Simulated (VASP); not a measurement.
# Li3C4 (P-6m2) in VASP: single point with PBE

Aim: the single point of Li3C4 with PBE.

All numbers are computed with VASP 6.6.1; they aren't measurements. Logs are shortened: lines on timing, memory, paths and dates and some standing lists are left out, and cuts for length are marked.

## 1. The cell of the first run

Symmetry: P-6m2, No. 187, hexagonal system. Conventional cell: a = 4.445 Å, b = 4.445 Å, c = 6.063 Å, α = 90.00°, β = 90.00°, γ = 120.00°. Within 2.3 Å of Li (site symmetry -6m2) lie 2 C at 1.72 Å. Li (site symmetry -6m2) has 6 Li at 2.57 Å and 6 C at 3.09 Å within 3.4 Å. Li (site symmetry -6m2) has 6 Li at 2.57 Å and 8 C at 3.03 to 3.09 Å within 3.4 Å. Within 1.8 Å of C (site symmetry 3m) lie 1 C at 1.31 Å and 1 Li at 1.72 Å. Within 1.8 Å of C (site symmetry -6m2) lie 2 C at 1.31 Å. Within 3.4 Å of C (site symmetry -6m2) lie 9 C at 2.57 to 2.88 Å and 2 Li at 3.03 Å.

The cell was generated, and may not be a known phase.

## 2. Single point, PBE, collinear spin

Input file INCAR:

```
PREC = Accurate
ENCUT = 520
EDIFF = 1E-6
ISMEAR = 0
SIGMA = 0.1
LREAL = False
LASPH = True
NELM = 150
ALGO = Normal
ISIF = 2
LWAVE = False
LCHARG = False
ISPIN = 2
MAGMOM = 0 0 0 0 0 0 1.11
LORBIT = 11
GGA = PE
NBANDS = 26
```

Input file KPOINTS:

```
regular mesh
0
Gamma
  12 12 6
```

Input file POSCAR:

```
Li3C4
1.0
    4.4451863760      0.0000000000      0.0000000000
   -2.2225931880      3.8496443262      0.0000000000
    0.0000000000      0.0000000000      6.0632025375
Li C
3 4
Direct
    0.6666666667      0.3333333333      0.5000000000
    0.3333333333      0.6666666667      0.5000000000
    0.0000000000      0.0000000000      0.5000000000
    0.6666666667      0.3333333333      0.2159893039
    0.6666666667      0.3333333333      0.7840106961
    0.6666666667      0.3333333333      0.0000000000
    0.0000000000      0.0000000000      0.0000000000
```

Potentials or basis: VASP PAW PBE potentials, release 64 (Li_sv, C).

On the command line:

```bash
cat potpaw_PBE.64/Li_sv/POTCAR potpaw_PBE.64/C/POTCAR > POTCAR
mpirun -np 1 vasp_std > vasp.out
```

OUTCAR:

```text
PREC = Accurate
   ENCUT = 520
   EDIFF = 1E-6
   ISMEAR = 0
   LREAL = False
   LASPH = True
   NELM = 150
   ISIF = 2
   ISPIN = 2
   LORBIT = 11
   GGA = PE

 ion  position               nearest neighbor table
   1  0.667  0.333  0.500-   4 1.72   5 1.72   2 2.57   3 2.57   2 2.57   3 2.57   3 2.57   2 2.57

   2  0.333  0.667  0.500-   3 2.57   1 2.57   1 2.57   3 2.57   3 2.57   1 2.57
   3  0.000  0.000  0.500-   1 2.57   2 2.57   1 2.57   2 2.57   1 2.57   2 2.57
   4  0.667  0.333  0.216-   6 1.31   1 1.72
   5  0.667  0.333  0.784-   6 1.31   1 1.72
   6  0.667  0.333  0.000-   4 1.31   5 1.31
   7  0.000  0.000  0.000-

  LATTYP: Found a hexagonal cell.
 ALAT       =     4.4451863760
 C/A-ratio  =     1.3639928733

  Lattice vectors:

 A1 = (   4.4451863760,   0.0000000000,   0.0000000000)
 A2 = (  -2.2225931880,   3.8496443262,   0.0000000000)
 A3 = (   0.0000000000,   0.0000000000,   6.0632025375)

Analysis of symmetry for initial positions (statically):
=====================================================================
 Subroutine PRICEL returns:
 Original cell was already a primitive cell.

 Routine SETGRP: Setting up the symmetry group for a
 hexagonal supercell.

 Subroutine GETGRP returns: Found 12 space group operations
 (whereof 12 operations were pure point group operations)
 out of a pool of 24 trial point group operations.

The static configuration has the point symmetry D_3h.

Analysis of symmetry for dynamics (positions and initial velocities):
=====================================================================
 Subroutine PRICEL returns:
 Original cell was already a primitive cell.

 Routine SETGRP: Setting up the symmetry group for a
 hexagonal supercell.

 Subroutine GETGRP returns: Found 12 space group operations
 (whereof 12 operations were pure point group operations)
 out of a pool of 24 trial point group operations.

The dynamic configuration has the point symmetry D_3h.

Analysis of structural, dynamic, and magnetic symmetry:
=====================================================================
 Subroutine PRICEL returns:
 Original cell was already a primitive cell.

 Routine SETGRP: Setting up the symmetry group for a
 hexagonal supercell.

 Subroutine GETGRP returns: Found 12 space group operations
 (whereof 12 operations were pure point group operations)
 out of a pool of 24 trial point group operations.

The overall configuration has the point symmetry D_3h.

 Subroutine INISYM returns: Found 12 space group operations
 (whereof 12 operations are pure point group operations),
 and found     1 'primitive' translations

----------------------------------------------------------------------------------------

                                     Primitive cell

  volume of cell :     103.7559

  direct lattice vectors                    reciprocal lattice vectors
     4.445186376  0.000000000  0.000000000     0.224962446  0.129882129  0.000000000
    -2.222593188  3.849644326  0.000000000     0.000000000  0.259764257  0.000000000
     0.000000000  0.000000000  6.063202537     0.000000000  0.000000000  0.164929341

  length of vectors
     4.445186376  4.445186376  6.063202537     0.259764257  0.259764257  0.164929341

  position of ions in fractional coordinates (direct lattice)
     0.666666667  0.333333333  0.500000000
     0.333333333  0.666666667  0.500000000
     0.000000000  0.000000000  0.500000000
     0.666666667  0.333333333  0.215989304
     0.666666667  0.333333333  0.784010696
     0.666666667  0.333333333  0.000000000
     0.000000000  0.000000000  0.000000000

  ion indices of the primitive-cell ions
   primitive index   ion index
                 1           1
                 2           2
                 3           3
                 4           4
                 5           5
                 6           6
                 7           7

----------------------------------------------------------------------------------------

 KPOINTS: regular mesh

Automatic generation of k-mesh.
 Grid dimensions read from file:
 generate k-points for:   12   12    6

 Generating k-lattice:

  Cartesian coordinates                     Fractional coordinates (reciprocal lattice)
     0.018746870  0.010823511  0.000000000     0.083333333 -0.000000000  0.000000000
     0.000000000  0.021647021  0.000000000     0.000000000  0.083333333  0.000000000
     0.000000000  0.000000000  0.027488224     0.000000000  0.000000000  0.166666667

  Length of vectors
     0.021647021  0.021647021  0.027488224

  Shift w.r.t. Gamma in fractional coordinates (k-lattice)
     0.000000000  0.000000000  0.000000000

 Subroutine IBZKPT returns following result:
 ===========================================

 Found     76 irreducible k-points:

 Following reciprocal coordinates:
            Coordinates               Weight
  0.000000  0.000000  0.000000      1.000000
  0.083333 -0.000000  0.000000      6.000000
  0.166667 -0.000000  0.000000      6.000000
  0.250000 -0.000000  0.000000      6.000000
  0.333333 -0.000000  0.000000      6.000000
  0.416667 -0.000000  0.000000      6.000000
[... 16 lines left out ...]
  0.250000 -0.000000  0.166667     12.000000
  0.333333 -0.000000  0.166667     12.000000
 [... further k-points ...]
   k-points           NKPTS =     76   k-points in BZ     NKDIM =     76   number of bands    NBANDS=     26
   number of dos      NEDOS =    301   number of ions     NIONS =      7
   total plane-waves  NPLWV =  62208
   dimension x,y,z NGX =    36 NGY =   36 NGZ =   48
   dimension x,y,z NGXF=    72 NGYF=   72 NGZF=   96
   ions per type =               3   4
   NGX,Y,Z   is equivalent  to a cutoff of  13.46, 13.46, 13.16 a.u.
   NGXF,Y,Z  is equivalent  to a cutoff of  26.93, 26.93, 26.32 a.u.
 SYSTEM =  unknown system
   PREC   = accura    normal or accurate (medium, high low for compatibility)
   ISTART =      0    job   : 0-new  1-cont  2-samecut
   ICHARG =      2    charge: 1-file 2-atom 10-const
   ISPIN  =      2    spin polarized calculation?
   LNONCOLLINEAR =      F non collinear calculations
   LSORBIT =      F    spin-orbit coupling
   LASPH  =      T    aspherical Exc in radial PAW
   ENCUT  =  520.0 eV  38.22 Ry    6.18 a.u.   8.27  8.27 11.27*2*pi/ulx,y,z
   NELM   =    150;   NELMIN=  2; NELMDL= -5     # of ELM steps
   EDIFF  = 0.1E-05   stopping-criterion for ELM
   LREAL  =      F    real-space projection
   EDIFFG = 0.1E-04   stopping-criterion for IOM
   NSW    =      0    number of steps for IOM
   IBRION =     -1    ionic relax: 0-MD 1-quasi-New 2-CG
   NFREE  =      0    steps in history (QN), initial steepest desc. (CG)
   ISIF   =      2    stress and relaxation
   ISYM   =      2    0-nonsym 1-usesym 2-fastsym
   POTIM  = 0.5000    time-step for ionic-motion
   TEBEG  =    0.0;   TEEND  =   0.0 temperature during run
   PSTRESS=    0.0 pullay stress
   NELECT =      25.0000    total number of electrons
   NUPDOWN=      -1.0000    fix difference up-down
   EMIN   =  10.00;   EMAX   =-10.00  energy-range for DOS
   EFERMI =   0.00;   METHOD = LEGACY
   ISMEAR =     0;   SIGMA  =   0.10  broadening in eV -4-tet -1-fermi 0-gaus
   EFERMI_NEDOS =   21; number of points for ismear=-14 and -15
   IALGO  =     38    algorithm
   IMIX   =      4    mixing-type and parameters
     AMIX     =   0.40;   BMIX     =  1.00
     AMIX_MAG =   1.60;   BMIX_MAG =  1.00
  volume/ion in A,a.u.               =      14.82       100.03
  Fermi-wavevector in a.u.,A,eV,Ry     =   1.018710  1.925083 14.119722  1.037770
  Thomas-Fermi vector in A             =   2.152183
   LORBIT       =     11    0 simple, 1 ext, 2 COOP (PROOUT), +10 PAW based schemes
   GGA     = PE    functional components
   LHFCALC =     F    Hartree Fock is set to
   AEXX    =    0.0000 exact exchange contribution
   IVDW    =     0    specifies the selected vdW correction
   LEPSILON=     F    determine dielectric tensor
   LRPA    =     F    only Hartree local field effects (RPA)
 spin polarized calculation
 Gauss-broadening in eV      SIGMA  =   0.10
  energy-cutoff  :      520.00
  volume of cell :      103.76
 maximum number of plane-waves:      2826
 NGX is ok and might be reduce to    36

 number of electron      25.0000034 magnetization       1.0844950

 Free energy of the ion-electron system (eV)
  ---------------------------------------------------
  ext. energy  EPLUGINS =         0.00000000
  ---------------------------------------------------
  free energy    TOTEN  =       -30.31561157 eV

  energy without entropy =      -30.30600739  energy(sigma->0) =      -30.31080948

 E-fermi :   1.2291     XC(G=0):  -8.0597

 val. band max:        1.2288129251   @ k =   0.1667  -0.0000   0.3333
 cond. band min:       1.2317277394   @ k =   0.4167  -0.0000   0.0000
 fundamental gap:      0.0029148143
 Fermi energy:         1.2291140752

 spin component 1

 k-point     1 :       0.0000    0.0000    0.0000
  band No.  band energies     occupation
      1     -46.9009      1.00000
      2     -46.6969      1.00000
      3     -43.3070      1.00000
      4     -13.9447      1.00000
      5     -10.6889      1.00000
      6      -7.7533      1.00000
[... 16 lines left out ...]
     23      10.2386      0.00000
     24      10.2386      0.00000

 k-point     2 :       0.0833   -0.0000    0.0000
  band No.  band energies     occupation
      1     -46.9007      1.00000
      2     -46.6972      1.00000
      3     -43.3070      1.00000
      4     -13.9332      1.00000
      5     -10.6842      1.00000
      6      -7.8037      1.00000
[... 16 lines left out ...]
     23      10.2198      0.00000
     24      10.2397      0.00000
[... 565 lines left out ...]
     23       9.2201      0.00000
     24       9.9410      0.00000

 k-point    24 :       0.3333   -0.0000    0.1667
  band No.  band energies     occupation
      1     -46.8982      1.00000
      2     -46.6993      1.00000
      3     -43.3073      1.00000
      4     -13.8113      1.00000
      5     -10.6294      1.00000
      6      -8.2771      1.00000
[... 16 lines left out ...]
     23       9.1962      0.00000
     24      10.2492      0.00000

 [... further k-points ...]

 spin component 2

 k-point     1 :       0.0000    0.0000    0.0000
  band No.  band energies     occupation
      1     -46.8842      1.00000
      2     -46.6896      1.00000
      3     -43.2981      1.00000
      4     -13.9652      1.00000
      5     -10.7956      1.00000
      6      -6.0945      1.00000
[... 16 lines left out ...]
     23      10.1561      0.00000
     24      10.1561      0.00000

 k-point     2 :       0.0833   -0.0000    0.0000
  band No.  band energies     occupation
      1     -46.8839      1.00000
      2     -46.6898      1.00000
      3     -43.2981      1.00000
      4     -13.9565      1.00000
      5     -10.7911      1.00000
      6      -6.1616      1.00000
[... 16 lines left out ...]
     23      10.1438      0.00000
     24      10.1667      0.00000
[... 565 lines left out ...]
     23       9.3624      0.00000
     24       9.9173      0.00000

 k-point    24 :       0.3333   -0.0000    0.1667
  band No.  band energies     occupation
      1     -46.8814      1.00000
      2     -46.6921      1.00000
      3     -43.2984      1.00000
      4     -13.8675      1.00000
      5     -10.7390      1.00000
      6      -6.7317      1.00000
[... 16 lines left out ...]
     23       9.2700      0.00000
     24      10.3566      0.00000

 [... further k-points ...]

 [bands above 24 left out]

------------------------ aborting loop because EDIFF is reached ----------------------------------------

  FORCE on cell =-STRESS in cart. coord.  units (eV):
  Direction    XX          YY          ZZ          XY          YZ          ZX
  --------------------------------------------------------------------------------------
  -------------------------------------------------------------------------------------
  Total       -0.0378980     -0.0378980      0.2882075      0.0000000     -0.0000000      0.0000000
  in kB       -0.5852133     -0.5852133      4.4504420      0.0000000     -0.0000000      0.0000000
  external PRESSURE =       1.0933385 kB  Pullay stress =       0.0000000 kB

 VOLUME and BASIS-vectors are now :
 -----------------------------------------------------------------------------
  energy-cutoff  :      520.00
  volume of cell :      103.76
      direct lattice vectors                 reciprocal lattice vectors
     4.445186376  0.000000000  0.000000000     0.224962446  0.129882129  0.000000000
    -2.222593188  3.849644326  0.000000000     0.000000000  0.259764257  0.000000000
     0.000000000  0.000000000  6.063202537     0.000000000  0.000000000  0.164929341

 POSITION                                       TOTAL-FORCE (eV/Angst)
 -----------------------------------------------------------------------------------
      2.22259      1.28321      3.03160        -0.000000      0.000000     -0.000000
     -0.00000      2.56643      3.03160        -0.000000      0.000000     -0.000000
      0.00000      0.00000      3.03160        -0.000000      0.000000     -0.000000
      2.22259      1.28321      1.30959         0.000000     -0.000000     -0.042998
      2.22259      1.28321      4.75362         0.000000     -0.000000      0.042998
      2.22259      1.28321      0.00000         0.000000      0.000000     -0.000000
      0.00000      0.00000      0.00000        -0.000000      0.000000     -0.000000
 -----------------------------------------------------------------------------------
    total drift:                               -0.000000      0.000000      0.000000

  FREE ENERGIE OF THE ION-ELECTRON SYSTEM (eV)
  ---------------------------------------------------
  free  energy   TOTEN  =       -30.3156115686 eV

  energy  without entropy=      -30.3060073922  energy(sigma->0) =      -30.31080948

 total charge

# of ion       s       p       d       tot
------------------------------------------
    1        2.087   0.189   0.000   2.276
    2        2.017   0.034   0.000   2.051
    3        2.012   0.041   0.000   2.054
    4        0.917   1.503   0.000   2.420
    5        0.917   1.503   0.000   2.420
    6        0.937   1.689   0.000   2.625
    7        1.066   0.923   0.000   1.989
--------------------------------------------------
tot          9.954   5.882   0.000  15.836

 magnetization (x)

# of ion       s       p       d       tot
------------------------------------------
    1        0.001   0.005   0.000   0.006
    2        0.004   0.001   0.000   0.005
    3        0.001   0.002   0.000   0.003
    4        0.005  -0.062   0.000  -0.056
    5        0.005  -0.062   0.000  -0.056
    6        0.003  -0.017   0.000  -0.014
    7        0.028   0.632   0.000   0.660
--------------------------------------------------
tot          0.048   0.500   0.000   0.548
```

It took 7 min on 1 thread of Intel Xeon Platinum 8259CL at 2.50GHz (Skylake/Cascade Lake), shared host; peak memory 0.46 GiB.

Results:

- Free energy: -30.3156 eV
- Largest force: 0.043 eV/Å
- Net moment: 1.08 μB per cell
- Site moments: Li +0.01, +0.00 (each value once); C -0.06, -0.01, +0.66 (each value once) μB
- Valence electrons inside the program's atomic spheres: Li 2.28, 2.05 (each value once); C 2.42, 2.62, 1.99 (each value once)

Forces in eV/Å, atoms in the order of the input:
```
Li   0.000  0.000  0.000
Li   0.000  0.000  0.000
Li   0.000  0.000  0.000
C    0.000  0.000 -0.043
C    0.000  0.000  0.043
C    0.000  0.000  0.000
C    0.000  0.000  0.000
```

Levels at points of the mesh, in eV from the Fermi level:
Spin up:
```csv
k point,band 9,band 10,band 11,band 12,band 13,band 14,band 15,band 16,band 17,band 18
"(0.00, 0.00, 0.00)",-4.16,-4.16,-0.78,-0.30,-0.30,0.40,0.40,1.50,3.05,3.05
"(0.50, 0.00, 0.00)",-3.88,-3.84,-2.13,-0.56,0.17,0.18,0.28,0.97,1.40,2.27
"(0.00, 0.00, 0.50)",-4.07,-4.07,-0.62,-0.40,-0.40,-0.21,-0.21,2.08,3.44,3.44
"(0.50, 0.00, 0.50)",-3.94,-3.62,-2.89,-1.11,-0.26,0.13,0.56,2.56,3.17,3.24
```
Spin down:
| k point | band 9 | band 10 | band 11 | band 12 | band 13 | band 14 | band 15 | band 16 |
| --- | --- | --- | --- | --- | --- | --- | --- | --- |
| (0.00, 0.00, 0.00) | -4.09 | -4.09 | 0.04 | 0.20 | 0.20 | 1.34 | 1.34 | 1.56 |
| (0.50, 0.00, 0.00) | -3.92 | -3.57 | -1.81 | -0.05 | -0.01 | 1.09 | 1.30 | 1.42 |
| (0.00, 0.00, 0.50) | -3.99 | -3.99 | -0.55 | -0.55 | 0.17 | 1.52 | 1.52 | 2.28 |
| (0.50, 0.00, 0.50) | -3.96 | -3.34 | -2.74 | -1.20 | 0.82 | 1.41 | 2.26 | 2.70 |

Caveat: the cutoff is under 1.25 times the usual one of these potentials, so pressure, stress and relaxed cells hold a basis-set (Pulay) error.
